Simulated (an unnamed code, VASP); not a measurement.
Two plane-wave programs on TiH2

```
Ti H
1.0
    -1.72422    1.72422    2.30418
     1.72422   -1.72422    2.30418
     1.72422    1.72422   -2.30418
Ti H
1 2
Direct
  0.00000 0.00000 0.00000
  0.75000 0.25000 0.50000
  0.25000 0.75000 0.50000
```

Change from the starting cell: strain +0.080 along x and y, +0.080 along z, atoms carried along.

Alike in both runs: task single point; functional PBEsol; k mesh 20 × 20 × 20; occupations gaussian, width 0.15 eV; no spin polarisation.

```csv
,VASP,unnamed code
version,VASP 6.6.1,unnamed code
potentials or method,"VASP PAW PBE potentials, release 64 (Ti_sv, H)","scalar-relativistic, plane waves, PAW"
plane-wave cutoff (eV),520,420
valence electrons in the cell,14,14
```

VASP gave:

* gap on the k mesh at the Fermi level (eV): none
* pressure (GPa): -24.1
* traceless stress, the component that is largest in VASP (GPa): 1.20

Task: Estimate the unnamed code's values.

Result: gap on the k mesh at the Fermi level (eV): none; pressure (GPa): -24.1; traceless stress, the component that is largest in VASP (GPa): 1.21.

VASP's potentials were made for PBE, not for PBEsol. A gap of «none» marks a metal or a gap that the smearing closes.

Time and hardware:

- unnamed code: 14 s of wall time on 1 thread of an Arm Neoverse V1, started by `dft run input.yaml --threads 1 --pin off --max-ram 2560MiB --backend cpu --events-out ev --progress --plain --runs-dir out`.

Each run was timed once on a shared host, so it is rough. A time includes anything else that the run computed. The unnamed code was a development build.
